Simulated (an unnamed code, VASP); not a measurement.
# One calculation of WSe2, two programs

INCAR

```
PREC = Accurate
ENCUT = 400
EDIFF = 1E-6
ISMEAR = 0
SIGMA = 0.01
LREAL = F
LASPH = T
NELM = 120
ALGO = Normal
ISIF = 2
LWAVE = F
LCHARG = F
LDIPOL = T
IDIPOL = 3
DIPOL = 0.5 0.5 0.312
GGA = PE
NBANDS = 35
GGA_COMPAT = F
NELMDL = -8
```

File KPOINTS:

```
regular mesh
0
Gamma
  12 12 1
```

The input POSCAR:

```
WSe2
1.0
    3.2981433272      0.0000000000      0.0000000000
   -1.6490716636      2.8562759067      0.0000000000
    0.0000000000      0.0000000000     44.8155508752
W Se
2 4
Direct
    0.3333333333      0.6666666667      0.2323925312
    0.0000000000      0.0000000000      0.3923905954
    0.6666666667      0.3333333333      0.2695663017
    0.6666666667      0.3333333333      0.1952397137
    0.6666666667      0.3333333333      0.4295434129
    0.6666666667      0.3333333333      0.3552168250
```

Input for the unnamed code:

```yaml
crystal:
  lattice:
    - [3.2981433272, 0.0, 0.0]
    - [-1.6490716636, 2.8562759067, 0.0]
    - [0.0, 0.0, 44.8155508752]
  atoms:
    - { symbol: W, position: [0.3333333333, 0.6666666667, 0.2323925312] }
    - { symbol: Se, position: [0.6666666667, 0.3333333333, 0.2695663017] }
    - { symbol: Se, position: [0.6666666667, 0.3333333333, 0.1952397137] }
    - { symbol: W, position: [0.0, 0.0, 0.3923905954] }
    - { symbol: Se, position: [0.6666666667, 0.3333333333, 0.4295434129] }
    - { symbol: Se, position: [0.6666666667, 0.3333333333, 0.355216825] }
  periodic: [true, true, false]
kpoints:
  mp_grid: { grid: [12, 12, 1] }
  band_path:
    path:
      - [0.0, 0.0, 0.0]
      - [0.5, 0.0, 0.0]
      - [0.3333333333, 0.3333333333, 0.0]
      - [-0.177083, 0.351562, 0.0]
    npoints: 1
hamiltonian:
  xc: pbe
scf:
  occupations: { method: fixed }
  n_extra_bands: 5
output:
  forces: true
  stress: true
  eigenvalues: true
```

Alike in both runs: task single point; functional PBE; k mesh 12 × 12 × 1; no spin polarisation.

|  | VASP | unnamed code |
| --- | --- | --- |
| version | VASP 6.6.1 | unnamed code |
| potentials or method | VASP PAW PBE potentials, release 64 (W_sv, Se) | plane waves, PAW |
| plane-wave cutoff (eV) | 400 | 420 |
| occupations | gaussian, width 0.01 eV | fixed |
| valence electrons in the cell | 52 | 92 |

```csv
,VASP,unnamed code,unnamed code less VASP
gap on the k mesh at the Fermi level (eV),1.59,1.59,-0.001
rms of the force components (eV/Å),0.182,0.159,-0.0228
```

VASP's potentials hold 52 valence electrons a cell and the unnamed code's 92, so a difference there can come from the potentials and not from the codes.

Neither program's run includes spin-orbit coupling.

Run times:

|  | unnamed code | VASP |
| --- | --- | --- |
| wall time | 19 s | not given |
| run on | 2 threads | 1 core |
| processor | Arm Neoverse V2 | virtual AMD Turin |
| launch command | `dft run input.yaml --threads 2 --pin off --max-ram 3686MiB --backend cpu --events-out ev --progress --plain --runs-dir out` | `mpirun -np 1 vasp_std > vasp.out` |

Each run was timed once on a host shared with other jobs, which can slow it. A time includes anything else that the run computed. The unnamed code was a development build. These times show the scale of the cost.
